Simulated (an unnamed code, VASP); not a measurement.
# One calculation of MgO, two programs

```xyz
12
Lattice="5.5231 0.0000 0.0000 0.0000 5.5231 0.0000 0.0000 0.0000 5.5231" Properties=species:S:1:pos:R:3 pbc="T T T"
Mg    1.3808   -0.0425    2.7615
Mg    0.0000    2.8040    1.3808
Mg    2.7615    4.1423    0.0000
Mg    4.1423   -0.0425    2.7615
Mg    0.0000    2.8040    4.1423
Mg    2.7615    1.3808    0.0000
O     1.3808    2.8752    0.0000
O     2.7615   -0.1136    1.3808
O     0.0000    4.1423    2.7615
O     4.1423    2.8752    0.0000
O     2.7615   -0.1136    4.1423
O     0.0000    1.3808    2.7615
```

Change from the starting cell: mode 14 frozen in at -0.072 Å and mode 24 at +0.058 Å (largest displacements).

Alike in both runs: task single point; functional LDA; k mesh 4 × 4 × 4; occupations gaussian, width 0.05 eV; no spin polarisation.

|  | VASP | unnamed code |
| --- | --- | --- |
| version | VASP 6.6.1 | unnamed code |
| potentials or method | VASP PAW LDA potentials, release 64 (Mg, O), cutoff 520 eV | scalar-relativistic, plane waves, PAW |
| valence electrons in the cell | 48 | 96 |

The unnamed code gave:

| Quantity | Value |
| --- | --- |
| gap on the k mesh at the Fermi level (eV) | 2.82 |
| least direct gap on the mesh (eV) | 2.82 |
| pressure (GPa) | 0.5 |
| traceless stress, the component that is largest in VASP (GPa) | -0.10 |
| rms of the force components (eV/Å) | 0.464 |

Q: Which values does VASP return?

A: gap on the k mesh at the Fermi level (eV): 2.81; least direct gap on the mesh (eV): 2.81; pressure (GPa): -0.1; traceless stress, the component that is largest in VASP (GPa): -0.09; rms of the force components (eV/Å): 0.476.

LDA's correlation is that of Perdew and Zunger in VASP and of Perdew and Wang (1992) in the unnamed code. Atom by atom the forces differ by 0.013 eV/Å (rms over components). VASP's potentials hold 48 valence electrons a cell and the unnamed code's 96, so a difference there can come from the potentials and not from the codes.

How long it took:

- unnamed code: 6.5 s of wall time on 4 threads of an Arm Neoverse V1, started by `dft run input.yaml --threads 4 --pin off --max-ram 8192MiB --backend cpu --events-out ev --progress --plain --runs-dir out`.

Each time is that of a single run on a shared host, so it is rough. A run may also have computed things that aren't shown. The unnamed code was a development build.
